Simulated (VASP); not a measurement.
# TaN in VASP: notebook

The runs below take TaN through electric field gradients, with LDA.

Everything below comes from runs of VASP 6.6.1. Logs are shortened: lines on timing, memory, paths and dates and some standing lists are left out, and cuts for length are marked.

## 1. The cell of the first run

The typed cell holds 2 atoms: a = 2.938 Å, b = 2.963 Å, c = 2.883 Å, α = 90.41°, β = 91.14°, γ = 120.85°.

## 2. Electric field gradients, LDA (equal xy, yz and zx shear strains of -2 %)

File INCAR:

```
SYSTEM = TaN
ALGO = Normal ; EDIFF = 1E-8
ENCUT = 520 ; GGA_COMPAT = .False.
ISIF = 2 ; ISMEAR = -1
LASPH = .True. ; LCHARG = .False.
LEFG = .True. ; LREAL = .False.
LWAVE = .False. ; NBANDS = 16
NELM = 120 ; PREC = Accurate
SIGMA = 0.02
```

File KPOINTS:

```
k-points
0
Gamma
  12 12 10
  0 0 0
```

File POSCAR:

```
TaN
1.0
    2.9379988584     -0.0293799886     -0.0293799886
   -1.4944432457      2.5590716420     -0.0107538222
   -0.0288300000     -0.0288300000      2.8830000000
Ta N
1 1
Direct
    0.3333333333      0.6666666667      0.5000000000
    0.0000000000      0.0000000000      0.0000000000
```

Potentials or basis: VASP PAW LDA potentials, release 64 (Ta_sv_GW, N).

Run with:

```console
$ cat potpaw_LDA.64/Ta_sv_GW/POTCAR potpaw_LDA.64/N/POTCAR > POTCAR
$ mpirun -np 1 vasp_std > vasp.out
```

OUTCAR:

```text
SYSTEM = TaN
   EDIFF = 1E-8
   ENCUT = 520
   ISIF = 2
   ISMEAR = -1
   LASPH = .True.
   LREAL = .False.
   NELM = 120
   PREC = Accurate

 ion  position               nearest neighbor table
   1  0.333  0.667  0.500-   2 2.18   2 2.20   2 2.23   2 2.24   2 2.25   2 2.25
   2  0.000  0.000  0.000-   1 2.18   1 2.20   1 2.23   1 2.24   1 2.25   1 2.25

  LATTYP: Found a triclinic cell.
 ALAT       =     2.9634985960
 B/A-ratio  =     1.7173188991
 C/A-ratio  =     1.4028711762
 COS(alpha) =     0.0002632333
 COS(beta)  =     0.3574413894
 COS(gamma) =     0.8685228474

  Lattice vectors:

 A1 = (   1.4944432457,  -2.5590716420,   0.0107538222)
 A2 = (   0.0508876330,  -5.0887632954,   0.0508876330)
 A3 = (   2.9668288584,  -0.0005499886,  -2.9123799886)

Analysis of symmetry for initial positions (statically):
=====================================================================
 Subroutine PRICEL returns:
 Original cell was already a primitive cell.

 Routine SETGRP: Setting up the symmetry group for a
 triclinic supercell.

 Subroutine GETGRP returns: Found  1 space group operations
 (whereof  1 operations were pure point group operations)
 out of a pool of  2 trial point group operations.

The static configuration has the point symmetry C_1 .

Analysis of symmetry for dynamics (positions and initial velocities):
=====================================================================
 Subroutine PRICEL returns:
 Original cell was already a primitive cell.

 Routine SETGRP: Setting up the symmetry group for a
 triclinic supercell.

 Subroutine GETGRP returns: Found  1 space group operations
 (whereof  1 operations were pure point group operations)
 out of a pool of  2 trial point group operations.

The dynamic configuration has the point symmetry C_1 .

 Subroutine INISYM returns: Found  1 space group operations
 (whereof  1 operations are pure point group operations),
 and found     1 'primitive' translations

----------------------------------------------------------------------------------------

                                     Primitive cell

  volume of cell :      21.5450
[... 124 lines left out ...]
 NGX is ok and might be reduce to    24

 number of electron      18.0000000 magnetization

 Free energy of the ion-electron system (eV)
  ---------------------------------------------------
  ext. energy  EPLUGINS =         0.00000000
  ---------------------------------------------------
  free energy    TOTEN  =       -27.18757774 eV

  energy without entropy =      -27.18748060  energy(sigma->0) =      -27.18752917

 E-fermi :  12.1670     XC(G=0): -13.9771

 val. band max:       12.1547338750   @ k =  -0.0833   0.0000   0.4000
 cond. band min:      12.1768651334   @ k =   0.0833  -0.0000   0.4000
 fundamental gap:      0.0221312584
 Fermi energy:        12.1669859930

 k-point     1 :       0.0000    0.0000    0.0000
  band No.  band energies     occupation
      1     -55.9599      2.00000
      2     -22.4857      2.00000
      3     -22.2454      2.00000
      4     -22.2020      2.00000
      5      -5.3829      2.00000
      6       7.4573      2.00000
[... 433 lines left out ...]
      3     -22.6211      2.00000
      4     -22.3350      2.00000
      5      -2.9969      2.00000
      6       4.2922      2.00000
[... 8 lines left out ...]
     15      24.9294      0.00000
     16      27.8345      0.00000

 [... further k-points ...]

------------------------ aborting loop because EDIFF is reached ----------------------------------------

  FORCE on cell =-STRESS in cart. coord.  units (eV):
  Direction    XX          YY          ZZ          XY          YZ          ZX
  --------------------------------------------------------------------------------------
  -------------------------------------------------------------------------------------
  Total       -1.3656146     -1.3041888     -1.5236423      0.5987658      0.6662939      0.6673734
  in kB     -101.5526780    -96.9848100   -113.3042626     44.5266738     49.5483370     49.6286154
  external PRESSURE =    -103.9472502 kB  Pullay stress =       0.0000000 kB

 VOLUME and BASIS-vectors are now :
 -----------------------------------------------------------------------------
  energy-cutoff  :      520.00
  volume of cell :       21.55
      direct lattice vectors                 reciprocal lattice vectors
     2.937998858 -0.029379989 -0.029379989     0.342421869  0.199989860  0.005424117
    -1.494443246  2.559071642 -0.010753822     0.003970729  0.393102215  0.003970729
    -0.028830000 -0.028830000  2.883000000     0.003504353  0.003504353  0.346930996

 POSITION                                       TOTAL-FORCE (eV/Angst)
 -----------------------------------------------------------------------------------
     -0.03138      1.68184      1.42454        -0.045241     -0.002443     -0.022230
      0.00000      0.00000      0.00000         0.045241      0.002443      0.022230
 -----------------------------------------------------------------------------------
    total drift:                               -0.000284     -0.000033     -0.000018

  FREE ENERGIE OF THE ION-ELECTRON SYSTEM (eV)
  ---------------------------------------------------
  free  energy   TOTEN  =       -27.1875777353 eV

  energy  without entropy=      -27.1874806022  energy(sigma->0) =      -27.18752917

 Electric field gradients (V/A^2)
---------------------------------------------------------------------
 ion       V_xx      V_yy      V_zz      V_xy      V_xz      V_yz
---------------------------------------------------------------------
   1     -17.170   -16.839    34.009   -28.951   -49.687   -49.720
   2       0.037    -0.019    -0.018    -1.782    -2.591    -2.588
---------------------------------------------------------------------

 Electric field gradients after diagonalization (V/A^2)
 (convention: |V_zz| > |V_xx| > |V_yy|)
----------------------------------------------------------------------
 ion       V_xx      V_yy      V_zz     asymmetry (V_yy - V_xx)/ V_zz
----------------------------------------------------------------------
   1      74.894    11.947   -86.840       0.725
   2       2.871     1.790    -4.661       0.232
----------------------------------------------------------------------

           NMR quadrupolar parameters

 Cq : quadrupolar parameter    Cq=e*Q*V_zz/h
 eta: asymmetry parameters     (V_yy - V_xx)/ V_zz
 Q  : nuclear electric quadrupole moment in mb (millibarn)
----------------------------------------------------------------------
 ion       Cq(MHz)       eta       Q (mb)
----------------------------------------------------------------------
   1      -0.210       0.725       1.000
   2      -0.011       0.232       1.000
----------------------------------------------------------------------
```

It took 5.9 min on 1 thread of AMD EPYC 7R43 (Zen 3), shared host; peak memory 0.33 GiB.

Results:

- Free energy: -27.1876 eV
- Pressure: -10.4 GPa
- Largest force: 0.050 eV/Å
- Band gap on the k mesh: zero (bands 9 and 10 overlap by 0.25 eV)
- Largest electric field gradient by atom: Ta -86.8; N -4.7 V/Å²

Forces on the atoms (eV/Å):
```
Ta  -0.045 -0.002 -0.022
N    0.045  0.002  0.022
```

Levels at points of the mesh, in eV from the Fermi level:
```tsv
k point	band 6	band 7	band 8	band 9	band 10	band 11	band 12	band 13
(0.00, 0.00, 0.00)	-4.71	-4.47	-4.20	-2.91	2.27	3.33	3.55	3.99
(0.50, 0.00, 0.00)	-8.24	-5.23	-3.46	-3.24	2.81	3.97	5.09	5.28
(0.00, 0.50, 0.00)	-8.26	-5.22	-3.49	-3.16	2.86	4.02	5.10	5.29
(0.50, 0.50, 0.00)	-8.29	-5.22	-3.52	-3.07	2.91	4.10	5.09	5.31
(0.00, 0.00, 0.50)	-9.32	-3.80	-3.73	-0.34	0.05	2.36	3.12	3.38
(0.50, 0.00, 0.50)	-7.34	-6.17	-5.84	-0.19	4.13	5.34	6.06	7.04
(0.00, 0.50, 0.50)	-7.32	-6.16	-5.71	-0.29	4.15	5.25	6.04	7.00
(0.50, 0.50, 0.50)	-7.31	-6.14	-5.59	-0.41	4.19	5.23	5.98	6.98
```

Electric field gradients, principal values (V/Å²):
| atom | least | middle | greatest (by size) |
| --- | --- | --- | --- |
| 1 Ta | 11.947 | 74.894 | -86.840 |
| 2 N | 1.790 | 2.871 | -4.661 |

Caveat: the cell differs from its parent crystal (equal xy, yz and zx shear strains of -2 %); the cell stands under tension; without QUAD_EFG the Cq values of the log hold for a quadrupole moment of 1 mb, not for the nuclei; spin-orbit coupling is left out, which moves the levels of the heavy elements.

(Continued in part 2 of 2.)

The gap in the log of VASP goes by the Fermi energy; the results here count the filled bands.